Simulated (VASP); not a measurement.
# TiB (I-4m2) in VASP: a series of runs, part 2 of 2

VASP 6.6.1. Earlier steps stand in the parts before.

### Step 3. Electric field gradients, LDA (zz strain of +1 %)

Contents of INCAR:

```
  ALGO = Normal
  EDIFF = 1E-8
  ENCUT = 420
  GGA = CA
  GGA_COMPAT = F
  ISIF = 2
  ISMEAR = -1
  LASPH = T
  LCHARG = F
  LEFG = T
  LREAL = F
  LWAVE = F
  NBANDS = 14
  NELM = 120
  PREC = Accurate
  SIGMA = 0.05
```

Contents of KPOINTS:

```
k-points
0
Gamma
  13 13 13
```

Contents of POSCAR:

```
TiB
1.0
    0.0000000000      2.1010000000      2.1220100000
    2.1010000000      0.0000000000      2.1220100000
    2.1010000000      2.1010000000      0.0000000000
Ti B
1 1
Direct
    0.7500000000      0.7500000000      0.7500000000
    0.0000000000      0.0000000000      0.0000000000
```

Potentials or basis: VASP PAW LDA potentials, release 64 (Ti_sv, B).

Command:

```console
cat potpaw_LDA.64/Ti_sv/POTCAR potpaw_LDA.64/B/POTCAR > POTCAR
mpirun -np 1 vasp_std > vasp.out
```

OUTCAR:

```text
EDIFF = 1E-8
   ENCUT = 420
   GGA = CA
   ISIF = 2
   ISMEAR = -1
   LASPH = T
   LREAL = F
   NELM = 120
   PREC = Accurate

 ion  position               nearest neighbor table
   1  0.750  0.750  0.750-   2 1.83   2 1.83   2 1.83   2 1.83
   2  0.000  0.000  0.000-   1 1.83   1 1.83   1 1.83   1 1.83

  LATTYP: Found a body centered tetragonal cell.
 ALAT       =     2.9712626945
 C/A-ratio  =     1.4283556980

  Lattice vectors:

 A1 = (  -2.1010000000,   0.0000000000,   2.1220100000)
 A2 = (   2.1010000000,   0.0000000000,   2.1220100000)
 A3 = (   0.0000000000,   2.1010000000,  -2.1220100000)

Analysis of symmetry for initial positions (statically):
=====================================================================
 Subroutine PRICEL returns:
 Original cell was already a primitive cell.

 Routine SETGRP: Setting up the symmetry group for a
 body centered tetragonal supercell.

 Subroutine GETGRP returns: Found  8 space group operations
 (whereof  8 operations were pure point group operations)
 out of a pool of 16 trial point group operations.

The static configuration has the point symmetry D_2d.

Analysis of symmetry for dynamics (positions and initial velocities):
=====================================================================
 Subroutine PRICEL returns:
 Original cell was already a primitive cell.

 Routine SETGRP: Setting up the symmetry group for a
 body centered tetragonal supercell.

 Subroutine GETGRP returns: Found  8 space group operations
 (whereof  8 operations were pure point group operations)
 out of a pool of 16 trial point group operations.

The dynamic configuration has the point symmetry D_2d.

 Subroutine INISYM returns: Found  8 space group operations
 (whereof  8 operations are pure point group operations),
 and found     1 'primitive' translations

----------------------------------------------------------------------------------------

                                     Primitive cell

  volume of cell :      18.7340

  direct lattice vectors                    reciprocal lattice vectors
     0.000000000  2.101000000  2.122010000    -0.237981913  0.237981913  0.235625657
     2.101000000  0.000000000  2.122010000     0.237981913 -0.237981913  0.235625657
     2.101000000  2.101000000  0.000000000     0.237981913  0.237981913 -0.235625657

  length of vectors
     2.986155964  2.986155964  2.971262695     0.410840884  0.410840884  0.410840884

  position of ions in fractional coordinates (direct lattice)
     0.750000000  0.750000000  0.750000000
     0.000000000  0.000000000  0.000000000

  ion indices of the primitive-cell ions
   primitive index   ion index
                 1           1
                 2           2

----------------------------------------------------------------------------------------

 KPOINTS: k-points

Automatic generation of k-mesh.
[... 76 lines left out ...]
   PSTRESS=    0.0 pullay stress
   NELECT =      15.0000    total number of electrons
   NUPDOWN=      -1.0000    fix difference up-down
   EMIN   =  10.00;   EMAX   =-10.00  energy-range for DOS
   EFERMI =   0.00;   METHOD = LEGACY
   ISMEAR =    -1;   SIGMA  =   0.05  broadening in eV -4-tet -1-fermi 0-gaus
   EFERMI_NEDOS =   21; number of points for ismear=-14 and -15
   IALGO  =     38    algorithm
   IMIX   =      4    mixing-type and parameters
     AMIX     =   0.40;   BMIX     =  1.00
     AMIX_MAG =   1.60;   BMIX_MAG =  1.00
  volume/ion in A,a.u.               =       9.37        63.21
  Fermi-wavevector in a.u.,A,eV,Ry     =   1.520181  2.872726 31.442403  2.310951
  Thomas-Fermi vector in A             =   2.629067
   LORBIT       =      0    0 simple, 1 ext, 2 COOP (PROOUT), +10 PAW based schemes
   GGA     = CA    functional components
   LHFCALC =     F    Hartree Fock is set to
   AEXX    =    0.0000 exact exchange contribution
   IVDW    =     0    specifies the selected vdW correction
   LEPSILON=     F    determine dielectric tensor
   LRPA    =     F    only Hartree local field effects (RPA)
 non-spin polarized calculation
  energy-cutoff  :      420.00
  volume of cell :       18.73
 maximum number of plane-waves:       378
   NGX =  9   NGY =  9   NGZ =  9

 number of electron      15.0000003 magnetization

 Free energy of the ion-electron system (eV)
  ---------------------------------------------------
  ext. energy  EPLUGINS =         0.00000000
  ---------------------------------------------------
  free energy    TOTEN  =       -12.12176173 eV

  energy without entropy =      -12.11433137  energy(sigma->0) =      -12.11804655

 E-fermi :   9.0456     XC(G=0): -12.9538

 val. band max:        9.0351800792   @ k =   0.4615   0.3077   0.1538
 cond. band min:       9.0479823595   @ k =  -0.3077   0.0000   0.3077
 fundamental gap:      0.0128022803
 Fermi energy:         9.0455818173

 k-point     1 :       0.0000    0.0000    0.0000
  band No.  band energies     occupation
      1     -45.1434      2.00000
      2     -21.6323      2.00000
      3     -21.6223      2.00000
      4     -21.6223      2.00000
      5       0.2624      2.00000
      6       7.1397      2.00000
      7       7.1753      2.00000
      8       7.1753      2.00000
      9      12.2108      0.00000
     10      12.3251      0.00000
     11      21.3637      0.00000
     12      21.6116      0.00000
     13      21.7615      0.00000
     14      21.7615      0.00000
[... 377 lines left out ...]
      1     -45.0250      2.00000
      2     -22.3016      2.00000
      3     -21.8280      2.00000
      4     -21.7752      2.00000
      5       3.7513      2.00000
      6       6.3324      2.00000
      7       7.7952      2.00000
      8       8.3908      2.00000
      9      12.3535      0.00000
     10      13.2551      0.00000
     11      14.9913      0.00000
     12      18.5539      0.00000
     13      19.4976      0.00000
     14      22.6080      0.00000

 [... further k-points ...]
[... 5 lines left out ...]
  --------------------------------------------------------------------------------------
  -------------------------------------------------------------------------------------
  Total       11.6886350     11.6886350     11.9307298      0.0000000      0.0000000      0.0000000
  in kB      999.6428205    999.6428205   1020.3474130      0.0000000      0.0000000      0.0000000
  external PRESSURE =    1006.5443514 kB  Pullay stress =       0.0000000 kB

 VOLUME and BASIS-vectors are now :
 -----------------------------------------------------------------------------
  energy-cutoff  :      420.00
  volume of cell :       18.73
      direct lattice vectors                 reciprocal lattice vectors
     0.000000000  2.101000000  2.122010000    -0.237981913  0.237981913  0.235625657
     2.101000000  0.000000000  2.122010000     0.237981913 -0.237981913  0.235625657
     2.101000000  2.101000000  0.000000000     0.237981913  0.237981913 -0.235625657

 POSITION                                       TOTAL-FORCE (eV/Angst)
 -----------------------------------------------------------------------------------
      3.15150      3.15150      3.18302         0.000000      0.000000     -0.000000
      0.00000      0.00000      0.00000        -0.000000     -0.000000      0.000000
 -----------------------------------------------------------------------------------
    total drift:                                0.000002      0.000002      0.000001

  FREE ENERGIE OF THE ION-ELECTRON SYSTEM (eV)
  ---------------------------------------------------
  free  energy   TOTEN  =       -12.1217617252 eV

  energy  without entropy=      -12.1143313748  energy(sigma->0) =      -12.11804655

 Electric field gradients (V/A^2)
---------------------------------------------------------------------
 ion       V_xx      V_yy      V_zz      V_xy      V_xz      V_yz
---------------------------------------------------------------------
   1       0.916     0.916    -1.832    -0.001    -0.001    -0.001
   2       0.040     0.040    -0.080    -0.000    -0.000    -0.000
---------------------------------------------------------------------

 Electric field gradients after diagonalization (V/A^2)
 (convention: |V_zz| > |V_xx| > |V_yy|)
----------------------------------------------------------------------
 ion       V_xx      V_yy      V_zz     asymmetry (V_yy - V_xx)/ V_zz
----------------------------------------------------------------------
   1       0.917     0.915    -1.832       0.001
   2       0.040     0.040    -0.080       0.008
----------------------------------------------------------------------

           NMR quadrupolar parameters

 Cq : quadrupolar parameter    Cq=e*Q*V_zz/h
 eta: asymmetry parameters     (V_yy - V_xx)/ V_zz
 Q  : nuclear electric quadrupole moment in mb (millibarn)
----------------------------------------------------------------------
 ion       Cq(MHz)       eta       Q (mb)
----------------------------------------------------------------------
   1      -0.004       0.001       1.000
   2      -0.000       0.008       1.000
----------------------------------------------------------------------
```

OSZICAR:

```text
N       E                     dE             d eps       ncg     rms          rms(c)
DAV:   1     0.111911135244E+03    0.11191E+03   -0.70007E+03  5494   0.114E+03
DAV:   2    -0.594262683900E+01   -0.11785E+03   -0.11162E+03  5722   0.309E+02
DAV:   3    -0.144919711168E+02   -0.85493E+01   -0.82837E+01  8062   0.794E+01
DAV:   4    -0.150010511956E+02   -0.50908E+00   -0.50856E+00  6500   0.144E+01
DAV:   5    -0.150075320195E+02   -0.64808E-02   -0.64804E-02  7342   0.162E+00    0.238E+01
DAV:   6    -0.120280005208E+02    0.29795E+01   -0.64286E+00  7728   0.397E+01    0.551E+00
DAV:   7    -0.120686106671E+02   -0.40610E-01   -0.79426E-01  5536   0.995E+00    0.495E+00
DAV:   8    -0.121153212351E+02   -0.46711E-01   -0.11382E-01  8100   0.275E+00    0.115E+00
DAV:   9    -0.121219672011E+02   -0.66460E-02   -0.12279E-02  5512   0.104E+00    0.200E-01
DAV:  10    -0.121218183550E+02    0.14885E-03   -0.19932E-03  6724   0.457E-01    0.171E-01
DAV:  11    -0.121217569817E+02    0.61373E-04   -0.34250E-04  5638   0.189E-01    0.936E-02
DAV:  12    -0.121217613797E+02   -0.43980E-05   -0.67377E-05  6862   0.908E-02    0.498E-03
DAV:  13    -0.121217615248E+02   -0.14502E-06   -0.63265E-06  5676   0.186E-02    0.339E-03
DAV:  14    -0.121217617249E+02   -0.20016E-06   -0.68111E-07  6208   0.638E-03    0.136E-03
DAV:  15    -0.121217617252E+02   -0.30968E-09   -0.37062E-08  5860   0.206E-03
   1 F= -.12121762E+02 E0= -.12118047E+02  d E =-.743035E-02
```

Wall time 33 s (1 thread of Intel Xeon 8481C, shared host); peak memory 0.15 GiB.

What came out:

* Free energy: -12.1218 eV
* Pressure: 100.7 GPa
* Band gap on the k mesh: zero (an odd number of electrons rules out a gap without spin polarisation)
* Largest electric field gradient by atom: Ti -1.8; B -0.1 V/Å²

Stress tensor (GPa, compression positive):
```
 99.96   0.00   0.00
  0.00  99.96   0.00
  0.00   0.00 102.03
```

Levels at points of the mesh, in eV from the Fermi level:
```
           k point  band 4  band 5  band 6  band 7  band 8  band 9  band 10  band 11  band 12  band 13
(0.00, 0.00, 0.00)  -30.67   -8.78   -1.91   -1.87   -1.87    3.17     3.28    12.32    12.57    12.72
```

Electric field gradients, principal values (V/Å²):
```csv
atom,least,middle,greatest (by size)
1 Ti,0.915,0.917,-1.832
2 B,0.040,0.040,-0.080
```

Caveat: the cell differs from its parent crystal (zz strain of +1 %); the cell stands under pressure; without QUAD_EFG the Cq values of the log hold for a quadrupole moment of 1 mb, not for the nuclei; an odd number of electrons without spin polarisation forces a metal; a magnetic or distorted state may lie lower.
